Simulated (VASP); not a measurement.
# ZrO2 (Fm-3m) in VASP: a series of runs

ZrO2 is run at these levels: PBE; tasks: vibrations by perturbation theory.

Everything below comes from runs of VASP 6.6.1. Logs are shortened: lines on timing, memory, paths and dates and some standing lists are left out, and cuts for length are marked.

### 1 The cell of the first run

It takes space group Fm-3m (No. 225, cubic). The conventional cell has a = 4.983 Å, b = 4.983 Å, c = 4.983 Å, α = 90.00°, β = 90.00°, γ = 90.00°. Within 2.9 Å of Zr (site symmetry m-3m) lie 8 O at 2.16 Å. O (site symmetry -43m) has 4 Zr at 2.16 Å and 6 O at 2.49 Å within 2.9 Å.

### 2 Vibrations by perturbation theory, PBE

The input, INCAR:

```
SYSTEM = ZrO2
  ALGO = Normal
  EDIFF = 1E-8
  ENCUT = 600
  GGA = PE
  GGA_COMPAT = .FALSE.
  IBRION = 8
  ISIF = 2
  ISMEAR = 0
  LASPH = .TRUE.
  LCHARG = .FALSE.
  LEPSILON = .TRUE.
  LREAL = .FALSE.
  LWAVE = .FALSE.
  NBANDS = 19
  NELM = 120
  NSW = 1
  PREC = Accurate
  SIGMA = 0.01
```

The input, KPOINTS:

```
k-points
0
G
  8 8 8
  0 0 0
```

The input, POSCAR:

```
ZrO2
1.0
    0.0000000000      2.4915898769      2.4915898769
    2.4915898769      0.0000000000      2.4915898769
    2.4915898769      2.4915898769      0.0000000000
Zr O
1 2
Direct
    0.0000000000      0.0000000000      0.0000000000
    0.2500000000      0.2500000000      0.2500000000
    0.7500000000      0.7500000000      0.7500000000
```

Potentials or basis: VASP PAW PBE potentials, release 64 (Zr_sv, O).

Command:

```
$ cat potpaw_PBE.64/Zr_sv/POTCAR potpaw_PBE.64/O/POTCAR > POTCAR
$ mpirun -np 1 vasp_std > vasp.out
```

OUTCAR:

```text
SYSTEM = ZrO2
   EDIFF = 1E-8
   ENCUT = 600
   GGA = PE
   IBRION = 8
   ISIF = 2
   ISMEAR = 0
   LASPH = .TRUE.
   LEPSILON = .TRUE.
   LREAL = .FALSE.
   NELM = 120
   NSW = 1
   PREC = Accurate

 ion  position               nearest neighbor table
   1  0.000  0.000  0.000-   3 2.16   3 2.16   3 2.16   2 2.16   3 2.16   2 2.16   2 2.16   2 2.16

   2  0.250  0.250  0.250-   1 2.16   1 2.16   1 2.16   1 2.16
   3  0.750  0.750  0.750-   1 2.16   1 2.16   1 2.16   1 2.16

  LATTYP: Found a face centered cubic cell.
 ALAT       =     4.9831797538

  Lattice vectors:

 A1 = (   0.0000000000,   2.4915898769,   2.4915898769)
 A2 = (   2.4915898769,   0.0000000000,   2.4915898769)
 A3 = (   2.4915898769,   2.4915898769,   0.0000000000)

Analysis of symmetry for initial positions (statically):
=====================================================================
 Subroutine PRICEL returns:
 Original cell was already a primitive cell.

 Routine SETGRP: Setting up the symmetry group for a
 face centered cubic supercell.

 Subroutine GETGRP returns: Found 48 space group operations
 (whereof 48 operations were pure point group operations)
 out of a pool of 48 trial point group operations.

The static configuration has the point symmetry O_h .

Analysis of symmetry for dynamics (positions and initial velocities):
=====================================================================
 Subroutine PRICEL returns:
 Original cell was already a primitive cell.

 Routine SETGRP: Setting up the symmetry group for a
 face centered cubic supercell.

 Subroutine GETGRP returns: Found 48 space group operations
 (whereof 48 operations were pure point group operations)
 out of a pool of 48 trial point group operations.

The dynamic configuration has the point symmetry O_h .

 Subroutine INISYM returns: Found 48 space group operations
 (whereof 48 operations are pure point group operations),
 and found     1 'primitive' translations

----------------------------------------------------------------------------------------

                                     Primitive cell

  volume of cell :      30.9357

  direct lattice vectors                    reciprocal lattice vectors
     0.000000000  2.491589877  2.491589877    -0.200675081  0.200675081  0.200675081
     2.491589877  0.000000000  2.491589877     0.200675081 -0.200675081  0.200675081
     2.491589877  2.491589877  0.000000000     0.200675081  0.200675081 -0.200675081

  length of vectors
     3.523640196  3.523640196  3.523640196     0.347579436  0.347579436  0.347579436

  position of ions in fractional coordinates (direct lattice)
     0.000000000  0.000000000  0.000000000
     0.250000000  0.250000000  0.250000000
     0.750000000  0.750000000  0.750000000

  ion indices of the primitive-cell ions
   primitive index   ion index
                 1           1
                 2           2
                 3           3

----------------------------------------------------------------------------------------

 KPOINTS: k-points

Automatic generation of k-mesh.
 Grid dimensions read from file:
 generate k-points for:    8    8    8
[... 693 lines left out ...]

--------------------------------------- Ionic step        3  -------------------------------------------

------------------------ aborting loop because EDIFF is reached ----------------------------------------

 PIEZOELECTRIC TENSOR FIELD DIRECTION 3  (e Angst)
 -----------------------------------------------------------------------------
     0.00013  0.00000  0.00000           (  0.00000  0.00000  0.00000)
     0.00000  0.00013  0.00000           (  0.00000  0.00000 -0.00000)
     0.00000 -0.00000 -0.00066           (  0.00000 -0.00000 -0.00001)

 PIEZOELECTRIC TENSOR FIELD DIRECTION 3  (C/m^2)
 -----------------------------------------------------------------------------
     0.00007  0.00000  0.00000
     0.00000  0.00007  0.00000
     0.00000 -0.00000 -0.00034

--------------------------------------- Ionic step        4  -------------------------------------------

------------------------ aborting loop because EDIFF is reached ----------------------------------------

[... ionic steps 5 to 6 ...]

--------------------------------------- Ionic step        7  -------------------------------------------

 Free energy of the ion-electron system (eV)
  ---------------------------------------------------
  ---------------------------------------------------
  free energy    TOTEN  =        -0.36960682 eV

  energy without entropy =       -0.36960682

------------------------ aborting loop because EDIFF is reached ----------------------------------------

 INTERNAL STRAIN TENSOR  FOR ION    2  DIRECTION 1   (eV/Angst):
 -----------------------------------------------------------------------------
    -0.00112  0.00000  0.00000
     0.00000 -0.00005-10.47942
     0.00000-10.47942 -0.00005

 MACROSCOPIC STATIC DIELECTRIC TENSOR (including local field effects in DFT)
 ------------------------------------------------------
           5.724039     0.000000     0.000000
           0.000000     5.724039     0.000000
          -0.000000    -0.000000     5.724039
 ------------------------------------------------------

 PIEZOELECTRIC TENSOR (including local field effects)  for field in x, y, z        (e  Angst)
          XX          YY          ZZ          XY          YZ          ZX
  --------------------------------------------------------------------------------
  x     0.00000     0.00000     0.00000     0.00000     0.00000     0.00000
  y     0.00000     0.00000     0.00000     0.00000     0.00000     0.00000
  z     0.00000     0.00000     0.00000     0.00000     0.00000     0.00000

 PIEZOELECTRIC TENSOR (including local field effects)  for field in x, y, z        (C/m^2)
          XX          YY          ZZ          XY          YZ          ZX
  --------------------------------------------------------------------------------
  x     0.00000     0.00000     0.00000     0.00000     0.00000     0.00000
  y     0.00000     0.00000     0.00000     0.00000     0.00000     0.00000
  z     0.00000     0.00000     0.00000     0.00000     0.00000     0.00000

 BORN EFFECTIVE CHARGES (including local field effects) (in |e|, cummulative output)
 ---------------------------------------------------------------------------------
 ion    1
    1     5.76735     0.00000     0.00000
    2     0.00000     5.76735     0.00000
    3     0.00000     0.00000     5.76735
 ion    2
    1    -2.88368     0.00000     0.00000
    2     0.00000    -2.88368     0.00000
    3     0.00000     0.00000    -2.88368
 ion    3
    1    -2.88368     0.00000     0.00000
    2     0.00000    -2.88368     0.00000
    3     0.00000     0.00000    -2.88368

 INTERNAL STRAIN TENSOR FOR ION    3 for displacements in x,y,z  (eV/Angst):
          X           Y           Z          XY          YZ          ZX
  --------------------------------------------------------------------------------
  x    -0.00000     0.00000     0.00000     0.00000    10.47942     0.00000
  y     0.00000     0.00000     0.00000     0.00000     0.00000    10.47942
  z     0.00000     0.00000     0.00000    10.47942     0.00000     0.00000

 SECOND DERIVATIVES (NOT SYMMETRIZED)
 ------------------------------------
               1X          1Y          1Z          2X          2Y          2Z          3X          3Y          3Z
  1X    -8.250563    0.000000    0.000000    4.125281    0.000000    0.000000    4.125281    0.000000    0.000000
  1Y     0.000000   -8.250563    0.000000    0.000000    4.125281    0.000000    0.000000    4.125281    0.000000
  1Z     0.000000    0.000000   -8.250563    0.000000    0.000000    4.125281    0.000000    0.000000    4.125281
  2X     4.128703    0.000000    0.000000  -13.307912    0.000000    0.000000    9.179209    0.000000    0.000000
  2Y     0.000000    4.128703    0.000000    0.000000  -13.307912    0.000000    0.000000    9.179209   -0.000000
  2Z     0.000000    0.000000    4.128703    0.000000    0.000000  -13.307912    0.000000   -0.000000    9.179209
  3X     4.128703    0.000000    0.000000    9.179209    0.000000    0.000000  -13.307912    0.000000    0.000000
  3Y     0.000000    4.128703    0.000000    0.000000    9.179209   -0.000000    0.000000  -13.307912    0.000000
  3Z     0.000000    0.000000    4.128703    0.000000   -0.000000    9.179209    0.000000    0.000000  -13.307912

 Eigenvectors and eigenvalues of the dynamical matrix
 ----------------------------------------------------

   1 f  =   18.533509 THz   116.449474 2PiTHz  618.211331 cm-1    76.648402 meV
             X         Y         Z           dx          dy          dz
      0.000000  0.000000  0.000000     0.000000    0.000000    0.000000
      1.245795  1.245795  1.245795     0.078247    0.702764   -0.000000
      3.737385  3.737385  3.737385    -0.078247   -0.702764    0.000000
[... 43 lines left out ...]
   9 f/i=    0.001677 THz     0.010537 2PiTHz    0.055937 cm-1     0.006935 meV
             X         Y         Z           dx          dy          dz
      0.000000  0.000000  0.000000    -0.672662    0.519092    0.136156
      1.245795  1.245795  1.245795    -0.281593    0.217305    0.056998
      3.737385  3.737385  3.737385    -0.281593    0.217305    0.056998

--------------------------------------------------------------------------------------------------------

 MACROSCOPIC STATIC DIELECTRIC TENSOR IONIC CONTRIBUTION
 ------------------------------------------------------
          23.575198    -0.000000    -0.000000
          -0.000000    23.575198    -0.000000
          -0.000000    -0.000000    23.575198
 ------------------------------------------------------

 ELASTIC MODULI CONTR FROM IONIC RELAXATION (kBar)
 Direction    XX          YY          ZZ          XY          YZ          ZX
 --------------------------------------------------------------------------------
 XX          -0.0000     -0.0000      0.0000     -0.0000      0.0000     -0.0000
 YY          -0.0000     -0.0000     -0.0000     -0.0000     -0.0000     -0.0000
 ZZ           0.0000     -0.0000     -0.0000     -0.0000     -0.0000     -0.0000
 XY          -0.0000     -0.0000     -0.0000   -505.8495     -0.0000     -0.0000
 YZ           0.0000     -0.0000     -0.0000     -0.0000   -505.8495      0.0000
 ZX          -0.0000     -0.0000     -0.0000     -0.0000      0.0000   -505.8495
 --------------------------------------------------------------------------------

 PIEZOELECTRIC TENSOR IONIC CONTR  for field in x, y, z        (C/m^2)
          XX          YY          ZZ          XY          YZ          ZX
  --------------------------------------------------------------------------------
  x    -0.00000     0.00000    -0.00000    -0.00000     0.00000     0.00000
  y     0.00000     0.00000     0.00000     0.00000    -0.00000     0.00000
  z    -0.00000     0.00000    -0.00000    -0.00000     0.00000     0.00000
```

It took 13 min on 1 thread of Intel Xeon 8259CL, shared host; peak memory 0.35 GiB.

What came out:

```yaml
Electronic_dielectric_tensor_diagonal: 5.72
Born_charges_mean_of_the_diagonal: Zr +5.77; O -2.88 e
Highest_phonon_frequency_at_Γ_LO-TO_splitting_left_out: 618 cm⁻¹
```

Phonon frequencies in cm⁻¹ (negative: imaginary):
```tsv
q point	frequencies
(0.000, 0.000, 0.000)	0 0 0 308 308 308 618 618 618
```

Electronic dielectric tensor:
```
5.72 0.00 0.00
0.00 5.72 0.00
0.00 0.00 5.72
```

Born effective charge tensors (e):
atom 1, Zr
```
5.77 0.00 0.00
0.00 5.77 0.00
0.00 0.00 5.77
```
atom 2, O
```
-2.88  0.00  0.00
 0.00 -2.88  0.00
 0.00  0.00 -2.88
```
atom 3, O
```
-2.88  0.00  0.00
 0.00 -2.88  0.00
 0.00  0.00 -2.88
```

Caveat: the cell stands under pressure or tension, which shifts response properties.

### 3 Vibrations by perturbation theory, PBE

This run uses another cell than the first one, of 10.69 Å³/atom.

The input, INCAR:

```
  PREC = Accurate
  ENCUT = 600
  EDIFF = 1E-8
  ISMEAR = 0
  SIGMA = 0.01
  LREAL = F
  LASPH = T
  NELM = 120
  ALGO = Normal
  ISIF = 2
  LWAVE = F
  LCHARG = F
  GGA = PE
  IBRION = 8
  NSW = 1
  LEPSILON = T
  GGA_COMPAT = F
```

The input, KPOINTS:

```
Automatic mesh
0
Gamma
  8 8 8
```

The input, POSCAR:

```
ZrO2
1.0
    0.0000000000      2.5219187124      2.5219187124
    2.5219187124      0.0000000000      2.5219187124
    2.5219187124      2.5219187124      0.0000000000
Zr O
1 2
Direct
    0.0000000000      0.0000000000      0.0000000000
    0.2500000000      0.2500000000      0.2500000000
    0.7500000000      0.7500000000      0.7500000000
```

Potentials or basis: VASP PAW PBE potentials, release 64 (Zr_sv, O).

Command:

```
$ cat potpaw_PBE.64/Zr_sv/POTCAR potpaw_PBE.64/O/POTCAR > POTCAR
$ mpirun -np 1 vasp_std > vasp.out
```

OUTCAR:

```text
PREC = Accurate
   ENCUT = 600
   EDIFF = 1E-8
   ISMEAR = 0
   LREAL = F
   LASPH = T
   NELM = 120
   ISIF = 2
   GGA = PE
   IBRION = 8
   NSW = 1
   LEPSILON = T

 ion  position               nearest neighbor table
   1  0.000  0.000  0.000-   2 2.18   3 2.18   3 2.18   3 2.18   3 2.18   2 2.18   2 2.18   2 2.18

   2  0.250  0.250  0.250-   1 2.18   1 2.18   1 2.18   1 2.18
[... 843 lines left out ...]
   9 f/i=    0.009171 THz     0.057622 2PiTHz    0.305904 cm-1     0.037927 meV
             X         Y         Z           dx          dy          dz
      0.000000  0.000000  0.000000    -0.849371    0.000587    0.133720
      1.260959  1.260959  1.260959    -0.356639    0.000246    0.056147
      3.782878  3.782878  3.782878    -0.356639    0.000246    0.056147

--------------------------------------------------------------------------------------------------------

 MACROSCOPIC STATIC DIELECTRIC TENSOR IONIC CONTRIBUTION
 ------------------------------------------------------
          29.646644    -0.000000     0.000000
          -0.000000    29.646644     0.000000
           0.000000     0.000000    29.646644
 ------------------------------------------------------

 ELASTIC MODULI CONTR FROM IONIC RELAXATION (kBar)
 Direction    XX          YY          ZZ          XY          YZ          ZX
 --------------------------------------------------------------------------------
 XX           0.0000      0.0000      0.0000      0.0000      0.0000      0.0000
 YY           0.0000      0.0000      0.0000      0.0000      0.0000      0.0000
 ZZ           0.0000      0.0000      0.0000      0.0000      0.0000      0.0000
 XY           0.0000      0.0000      0.0000   -348.0684      0.0000     -0.0000
 YZ           0.0000      0.0000      0.0000      0.0000   -348.0684      0.0000
 ZX           0.0000      0.0000      0.0000     -0.0000      0.0000   -348.0684
 --------------------------------------------------------------------------------

 PIEZOELECTRIC TENSOR IONIC CONTR  for field in x, y, z        (C/m^2)
          XX          YY          ZZ          XY          YZ          ZX
  --------------------------------------------------------------------------------
  x     0.00000     0.00000     0.00000     0.00000     0.00000    -0.00000
  y     0.00000     0.00000     0.00000     0.00000    -0.00000     0.00000
  z     0.00000     0.00000     0.00000     0.00000     0.00000    -0.00000
```

stdout:

```text
POSCAR found type information on POSCAR ZrO
 POSCAR found :  2 types and       3 ions
 scaLAPACK will be used
 LDA part: xc-table for (Slater+PW92), standard interpolation
 POSCAR, INCAR and KPOINTS ok, starting setup
 FFT: planning ... GRIDC
 FFT: planning ... GRID_SOFT
 FFT: planning ... GRID
 WAVECAR not read
 entering main loop
[... 23 lines left out ...]
  Direction:   3
 dielectric tensor                  component  3 :     0.010     0.027     5.759
 Linear response DOF=           2
 Linear response progress:
 first order change of Fermi-energy   0.44278E-04
 force on displaced ion       1 direction 1 :  -6.317   0.000   0.000
 Born effective charge ion    1 direction 1 :   5.757   0.000   0.000
 Linear response progress:
 first order change of Fermi-energy   0.19810E+01
 force on displaced ion       2 direction 1 : -11.663   0.000   0.000
 Born effective charge ion    2 direction 1 :  -2.879   0.000   0.000
 Born effective charges drift removed
 Linear response finished
```

It took 12 min on 1 thread of Intel Xeon 8259CL, shared host; peak memory 0.28 GiB.

What came out:

```yaml
Electronic_dielectric_tensor_diagonal: 5.76
Born_charges_mean_of_the_diagonal: Zr +5.76; O -2.88 e
Highest_phonon_frequency_at_Γ_LO-TO_splitting_left_out: 586 cm⁻¹
```

Phonon frequencies in cm⁻¹ (negative: imaginary):
```
              q point                    frequencies
(0.000, 0.000, 0.000)  0 0 0 269 269 269 586 586 586
```

Electronic dielectric tensor:
```
5.76 0.00 0.00
0.00 5.76 0.00
0.00 0.00 5.76
```

Born effective charge tensors (e):
atom 1, Zr
```
5.76 0.00 0.00
0.00 5.76 0.00
0.00 0.00 5.76
```
atom 2, O
```
-2.88  0.00  0.00
 0.00 -2.88  0.00
 0.00  0.00 -2.88
```
atom 3, O
```
-2.88  0.00  0.00
 0.00 -2.88  0.00
 0.00  0.00 -2.88
```

Caveat: the cell stands under pressure or tension, which shifts response properties.

(Part 1 of 2 ends here.)
